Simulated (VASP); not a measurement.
# BP (P1) in VASP: further runs, part 3 of 3

VASP 6.6.1. The steps go on from the part before.

## 6. Single point, PBE

The input, INCAR:

```
SYSTEM = BP
ALGO = Normal
EDIFF = 1E-6
ENCUT = 500
GGA = PE
GGA_COMPAT = .FALSE.
ISIF = 2
ISMEAR = 0
LASPH = .TRUE.
LCHARG = .TRUE.
LELF = .TRUE.
LREAL = .FALSE.
LVHAR = .TRUE.
LWAVE = .FALSE.
NBANDS = 11
NELM = 120
PREC = Accurate
SIGMA = 0.01
```

The input, KPOINTS:

```
k-points
0
G
  5 5 5
  0 0 0
```

The input, POSCAR:

```
BP
1.0
    0.0000000000      2.2690000000      2.2690000000
    2.2690000000      0.0000000000      2.2690000000
    2.2690000000      2.2690000000      0.0000000000
B P
1 1
Direct
    0.0082430435      0.0211040767     -0.0316873944
    0.2471231504      0.2426345703      0.2610590997
```

Potentials or basis: VASP PAW PBE potentials, release 64 (B, P).

Command:

```sh
> cat potpaw_PBE.64/B/POTCAR potpaw_PBE.64/P/POTCAR > POTCAR
> mpirun -np 1 vasp_std > vasp.out
```

OUTCAR:

```text
SYSTEM = BP
   EDIFF = 1E-6
   ENCUT = 500
   GGA = PE
   ISIF = 2
   ISMEAR = 0
   LASPH = .TRUE.
   LREAL = .FALSE.
   NELM = 120
   PREC = Accurate

 ion  position               nearest neighbor table
   1  0.008  0.021  0.968-   2 1.85   2 1.98   2 2.00   2 2.04
   2  0.247  0.243  0.261-   1 1.85   1 1.98   1 2.00   1 2.04

  LATTYP: Found a face centered cubic cell.
 ALAT       =     4.5380000000

  Lattice vectors:

 A1 = (   0.0000000000,   2.2690000000,   2.2690000000)
 A2 = (   2.2690000000,   0.0000000000,   2.2690000000)
 A3 = (   2.2690000000,   2.2690000000,   0.0000000000)

Analysis of symmetry for initial positions (statically):
=====================================================================
 Subroutine PRICEL returns:
 Original cell was already a primitive cell.

 Routine SETGRP: Setting up the symmetry group for a
 face centered cubic supercell.

 Subroutine GETGRP returns: Found  1 space group operations
 (whereof  1 operations were pure point group operations)
 out of a pool of 48 trial point group operations.

The static configuration has the point symmetry C_1 .

Analysis of symmetry for dynamics (positions and initial velocities):
[... 171 lines left out ...]
      4       8.2353      2.00000
      5      10.2982      0.00000
      6      10.5979      0.00000
      7      11.5451      0.00000
      8      14.7692      0.00000
      9      18.8930      0.00000
     10      19.5529      0.00000
     11      19.5693      0.00000
[... 309 lines left out ...]
 k-point    24 :       0.4000    0.0000    0.2000
  band No.  band energies     occupation
      1      -5.5337      2.00000
      2       1.2386      2.00000
      3       3.4860      2.00000
      4       4.8405      2.00000
      5      10.3959      0.00000
      6      13.0409      0.00000
      7      14.4480      0.00000
      8      15.0857      0.00000
      9      20.9826      0.00000
     10      22.5657      0.00000
     11      23.2095      0.00000

 [... further k-points ...]

------------------------ aborting loop because EDIFF is reached ----------------------------------------

  FORCE on cell =-STRESS in cart. coord.  units (eV):
  Direction    XX          YY          ZZ          XY          YZ          ZX
  --------------------------------------------------------------------------------------
  -------------------------------------------------------------------------------------
  Total        0.4543508      0.3842951      0.3363891      0.7219486     -0.4326864     -0.6110375
  in kB       31.1579160     26.3537223     23.0684807     49.5089121    -29.6722437    -41.9029870
  external PRESSURE =      26.8600397 kB  Pullay stress =       0.0000000 kB

 VOLUME and BASIS-vectors are now :
 -----------------------------------------------------------------------------
  energy-cutoff  :      500.00
  volume of cell :       23.36
      direct lattice vectors                 reciprocal lattice vectors
     0.000000000  2.269000000  2.269000000    -0.220361393  0.220361393  0.220361393
     2.269000000  0.000000000  2.269000000     0.220361393 -0.220361393  0.220361393
     2.269000000  2.269000000  0.000000000     0.220361393  0.220361393 -0.220361393

 POSITION                                       TOTAL-FORCE (eV/Angst)
 -----------------------------------------------------------------------------------
      2.24499      2.21580      0.06659         1.001830      1.560413     -1.865858
      1.14288      1.15307      1.11126        -1.001830     -1.560413      1.865858
 -----------------------------------------------------------------------------------
    total drift:                                0.000006     -0.000010      0.000027

  FREE ENERGIE OF THE ION-ELECTRON SYSTEM (eV)
  ---------------------------------------------------
  free  energy   TOTEN  =       -12.7278569571 eV

  energy  without entropy=      -12.7278569571  energy(sigma->0) =      -12.72785696
```

stdout:

```text
POSCAR found type information on POSCAR B P
 POSCAR found :  2 types and       2 ions
 scaLAPACK will be used
 LDA part: xc-table for (Slater+PW92), standard interpolation
 POSCAR, INCAR and KPOINTS ok, starting setup
 FFT: planning ... GRIDC
 FFT: planning ... GRID_SOFT
 FFT: planning ... GRID
 WAVECAR not read
 entering main loop
```

Run time: 10 s. Hardware: 1 thread of Intel Xeon 6975P-C (Granite Rapids), shared host; peak memory 0.14 GiB.

What came out:

```
Free energy            : -12.7279 eV
Pressure               : 2.7 GPa
Largest force          : 2.631 eV/Å
Band gap on the k mesh : 0.35 eV, indirect (least direct gap 2.06 eV)
```

Forces in eV/Å, atoms in the order of the input:
```
B    1.002  1.560 -1.866
P   -1.002 -1.560  1.866
```

Stress tensor (GPa, compression positive):
```
 3.12  4.95 -4.19
 4.95  2.64 -2.97
-4.19 -2.97  2.31
```

Levels at points of the mesh, in eV from the valence-band top:
```csv
k point,band 1,band 2,band 3,band 4,band 5,band 6,band 7,band 8
"(0.00, 0.00, 0.00)",-16.27,-1.78,-0.52,0.00,2.06,2.36,3.31,6.53
```

Caveat: the k points lie up to 0.48 Å⁻¹ apart; forces of over 1 eV/Å act on the atoms, so gaps and moduli don't describe the material at rest.

## 7. Single point, PBE

The input, INCAR:

```
PREC = Accurate ; ENCUT = 500
EDIFF = 1E-6 ; ISMEAR = 0
SIGMA = 0.01 ; LREAL = F
LASPH = T ; NELM = 120
ALGO = Normal ; ISIF = 2
LWAVE = F ; LCHARG = F
GGA = PE ; NBANDS = 11
GGA_COMPAT = F
```

The input, KPOINTS:

```
Automatic mesh
0
Gamma
  5 5 5
```

The input, POSCAR:

```
BP
1.0
    0.0000000000      2.2690000000      2.2690000000
    2.2690000000      0.0000000000      2.2690000000
    2.2690000000      2.2690000000      0.0000000000
B P
1 1
Direct
    0.0081392435      0.0215349292     -0.0317363331
    0.2471593813      0.2424842016      0.2610761871
```

Potentials or basis: VASP PAW PBE potentials, release 64 (B, P).

Command:

```sh
> cat potpaw_PBE.64/B/POTCAR potpaw_PBE.64/P/POTCAR > POTCAR
> mpirun -np 1 vasp_std > vasp.out
```

OUTCAR:

```text
PREC = Accurate
   ENCUT = 500
   EDIFF = 1E-6
   ISMEAR = 0
   LREAL = F
   LASPH = T
   NELM = 120
   ISIF = 2
   GGA = PE

 ion  position               nearest neighbor table
   1  0.008  0.022  0.968-   2 1.85   2 1.98   2 2.00   2 2.04
   2  0.247  0.242  0.261-   1 1.85   1 1.98   1 2.00   1 2.04

  LATTYP: Found a face centered cubic cell.
 ALAT       =     4.5380000000

  Lattice vectors:

 A1 = (   0.0000000000,   2.2690000000,   2.2690000000)
 A2 = (   2.2690000000,   0.0000000000,   2.2690000000)
 A3 = (   2.2690000000,   2.2690000000,   0.0000000000)

Analysis of symmetry for initial positions (statically):
=====================================================================
 Subroutine PRICEL returns:
 Original cell was already a primitive cell.

 Routine SETGRP: Setting up the symmetry group for a
 face centered cubic supercell.

 Subroutine GETGRP returns: Found  1 space group operations
 (whereof  1 operations were pure point group operations)
 out of a pool of 48 trial point group operations.

The static configuration has the point symmetry C_1 .

Analysis of symmetry for dynamics (positions and initial velocities):
=====================================================================
 Subroutine PRICEL returns:
 Original cell was already a primitive cell.

 Routine SETGRP: Setting up the symmetry group for a
 face centered cubic supercell.

 Subroutine GETGRP returns: Found  1 space group operations
 (whereof  1 operations were pure point group operations)
 out of a pool of 48 trial point group operations.

The dynamic configuration has the point symmetry C_1 .

 Subroutine INISYM returns: Found  1 space group operations
 (whereof  1 operations are pure point group operations),
 and found     1 'primitive' translations

----------------------------------------------------------------------------------------

                                     Primitive cell

  volume of cell :      23.3633

  direct lattice vectors                    reciprocal lattice vectors
     0.000000000  2.269000000  2.269000000    -0.220361393  0.220361393  0.220361393
     2.269000000  0.000000000  2.269000000     0.220361393 -0.220361393  0.220361393
     2.269000000  2.269000000  0.000000000     0.220361393  0.220361393 -0.220361393

  length of vectors
     3.208850573  3.208850573  3.208850573     0.381677128  0.381677128  0.381677128

  position of ions in fractional coordinates (direct lattice)
     0.008139243  0.021534929  0.968263667
     0.247159381  0.242484202  0.261076187

  ion indices of the primitive-cell ions
   primitive index   ion index
                 1           1
                 2           2

----------------------------------------------------------------------------------------

 KPOINTS: Automatic mesh

Automatic generation of k-mesh.
 Grid dimensions read from file:
 generate k-points for:    5    5    5

 Generating k-lattice:

  Cartesian coordinates                     Fractional coordinates (reciprocal lattice)
    -0.044072279  0.044072279  0.044072279     0.200000000  0.000000000  0.000000000
     0.044072279 -0.044072279  0.044072279     0.000000000  0.200000000  0.000000000
     0.044072279  0.044072279 -0.044072279     0.000000000  0.000000000  0.200000000

  Length of vectors
     0.076335426  0.076335426  0.076335426

  Shift w.r.t. Gamma in fractional coordinates (k-lattice)
     0.000000000  0.000000000  0.000000000

 Subroutine IBZKPT returns following result:
 ===========================================

 Found     63 irreducible k-points:

 Following reciprocal coordinates:
            Coordinates               Weight
  0.000000  0.000000  0.000000      1.000000
  0.200000  0.000000  0.000000      2.000000
  0.000000  0.200000  0.000000      2.000000
  0.000000  0.000000  0.200000      2.000000
  0.200000  0.200000  0.200000      2.000000
  0.400000  0.000000  0.000000      2.000000
[... 16 lines left out ...]
  0.200000  0.400000  0.400000      2.000000
  0.400000  0.000000  0.200000      2.000000
 [... further k-points ...]
   k-points           NKPTS =     63   k-points in BZ     NKDIM =     63   number of bands    NBANDS=     11
   number of dos      NEDOS =    301   number of ions     NIONS =      2
   total plane-waves  NPLWV =  13824
   dimension x,y,z NGX =    24 NGY =   24 NGZ =   24
   dimension x,y,z NGXF=    48 NGYF=   48 NGZF=   48
   ions per type =               1   1
   NGX,Y,Z   is equivalent  to a cutoff of  12.43, 12.43, 12.43 a.u.
   NGXF,Y,Z  is equivalent  to a cutoff of  24.87, 24.87, 24.87 a.u.
 SYSTEM =  unknown system
   PREC   = accura    normal or accurate (medium, high low for compatibility)
   ISTART =      0    job   : 0-new  1-cont  2-samecut
   ICHARG =      2    charge: 1-file 2-atom 10-const
   ISPIN  =      1    spin polarized calculation?
   LNONCOLLINEAR =      F non collinear calculations
   LSORBIT =      F    spin-orbit coupling
   LASPH  =      T    aspherical Exc in radial PAW
   ENCUT  =  500.0 eV  36.75 Ry    6.06 a.u.   5.85  5.85  5.85*2*pi/ulx,y,z
   NELM   =    120;   NELMIN=  2; NELMDL= -5     # of ELM steps
   EDIFF  = 0.1E-05   stopping-criterion for ELM
   LREAL  =      F    real-space projection
   EDIFFG = 0.1E-04   stopping-criterion for IOM
   NSW    =      0    number of steps for IOM
   IBRION =     -1    ionic relax: 0-MD 1-quasi-New 2-CG
   NFREE  =      0    steps in history (QN), initial steepest desc. (CG)
   ISIF   =      2    stress and relaxation
   ISYM   =      2    0-nonsym 1-usesym 2-fastsym
   POTIM  = 0.5000    time-step for ionic-motion
   TEBEG  =    0.0;   TEEND  =   0.0 temperature during run
   PSTRESS=    0.0 pullay stress
   NELECT =       8.0000    total number of electrons
   NUPDOWN=      -1.0000    fix difference up-down
   EMIN   =  10.00;   EMAX   =-10.00  energy-range for DOS
   EFERMI =   0.00;   METHOD = LEGACY
   ISMEAR =     0;   SIGMA  =   0.01  broadening in eV -4-tet -1-fermi 0-gaus
   EFERMI_NEDOS =   21; number of points for ismear=-14 and -15
   IALGO  =     38    algorithm
   IMIX   =      4    mixing-type and parameters
     AMIX     =   0.40;   BMIX     =  1.00
     AMIX_MAG =   1.60;   BMIX_MAG =  1.00
  volume/ion in A,a.u.               =      11.68        78.83
  Fermi-wavevector in a.u.,A,eV,Ry     =   1.145320  2.164342 17.847562  1.311759
  Thomas-Fermi vector in A             =   2.282009
   LORBIT       =      0    0 simple, 1 ext, 2 COOP (PROOUT), +10 PAW based schemes
   GGA     = PE    functional components
   LHFCALC =     F    Hartree Fock is set to
   AEXX    =    0.0000 exact exchange contribution
   IVDW    =     0    specifies the selected vdW correction
   LEPSILON=     F    determine dielectric tensor
   LRPA    =     F    only Hartree local field effects (RPA)
 non-spin polarized calculation
 Gauss-broadening in eV      SIGMA  =   0.01
  energy-cutoff  :      500.00
  volume of cell :       23.36
 maximum number of plane-waves:       609
   NGX = 11   NGY = 11   NGZ = 11

 number of electron       8.0000000 magnetization

 Free energy of the ion-electron system (eV)
  ---------------------------------------------------
  ext. energy  EPLUGINS =         0.00000000
  ---------------------------------------------------
  free energy    TOTEN  =       -12.72641258 eV

  energy without entropy =      -12.72641258  energy(sigma->0) =      -12.72641258

 E-fermi :   8.3863     XC(G=0): -10.9012

 val. band max:        8.2473335371   @ k =   0.0000   0.0000   0.0000
 cond. band min:       8.5793011444   @ k =   0.4000   0.4000   0.0000
 fundamental gap:      0.3319676074
 Fermi energy:         8.3863257069

 k-point     1 :       0.0000    0.0000    0.0000
  band No.  band energies     occupation
      1      -8.0346      2.00000
      2       6.4491      2.00000
      3       7.7115      2.00000
      4       8.2473      2.00000
      5      10.2912      0.00000
      6      10.6024      0.00000
      7      11.5468      0.00000
      8      14.7686      0.00000
      9      18.8918      0.00000
     10      19.5526      0.00000
     11      19.5696      0.00000
[... 309 lines left out ...]
 k-point    24 :       0.4000    0.0000    0.2000
  band No.  band energies     occupation
      1      -5.5339      2.00000
      2       1.2375      2.00000
      3       3.4842      2.00000
      4       4.8435      2.00000
      5      10.3955      0.00000
      6      13.0392      0.00000
      7      14.4485      0.00000
      8      15.0868      0.00000
      9      20.9815      0.00000
     10      22.5654      0.00000
     11      23.2105      0.00000

 [... further k-points ...]

------------------------ aborting loop because EDIFF is reached ----------------------------------------

  FORCE on cell =-STRESS in cart. coord.  units (eV):
  Direction    XX          YY          ZZ          XY          YZ          ZX
  --------------------------------------------------------------------------------------
  -------------------------------------------------------------------------------------
  Total        0.4584406      0.3859044      0.3361669      0.7271098     -0.4276550     -0.6123032
  in kB       31.4383813     26.4640790     23.0532411     49.8628487    -29.3272010    -41.9897856
  external PRESSURE =      26.9852338 kB  Pullay stress =       0.0000000 kB

 VOLUME and BASIS-vectors are now :
 -----------------------------------------------------------------------------
  energy-cutoff  :      500.00
  volume of cell :       23.36
      direct lattice vectors                 reciprocal lattice vectors
     0.000000000  2.269000000  2.269000000    -0.220361393  0.220361393  0.220361393
     2.269000000  0.000000000  2.269000000     0.220361393 -0.220361393  0.220361393
     2.269000000  2.269000000  0.000000000     0.220361393  0.220361393 -0.220361393

 POSITION                                       TOTAL-FORCE (eV/Angst)
 -----------------------------------------------------------------------------------
      2.24585      2.21546      0.06733         0.985613      1.565414     -1.880866
      1.14258      1.15319      1.11100        -0.985613     -1.565414      1.880866
 -----------------------------------------------------------------------------------
    total drift:                                0.000006     -0.000011      0.000028

  FREE ENERGIE OF THE ION-ELECTRON SYSTEM (eV)
  ---------------------------------------------------
  free  energy   TOTEN  =       -12.7264125756 eV

  energy  without entropy=      -12.7264125756  energy(sigma->0) =      -12.72641258
```

It took 9.6 s on 1 thread of Intel Xeon 6975P-C (Granite Rapids), shared host; peak memory 0.14 GiB.

What came out:

| Property | Result |
| --- | --- |
| Free energy | -12.7264 eV |
| Pressure | 2.7 GPa |
| Largest force | 2.638 eV/Å |
| Band gap on the k mesh | 0.33 eV, indirect (least direct gap 2.04 eV) |

Forces in eV/Å, atoms in the order of the input:
```
B    0.986  1.565 -1.881
P   -0.986 -1.565  1.881
```

Caveat: the k points lie up to 0.48 Å⁻¹ apart; forces of over 1 eV/Å act on the atoms, so gaps and moduli don't describe the material at rest.
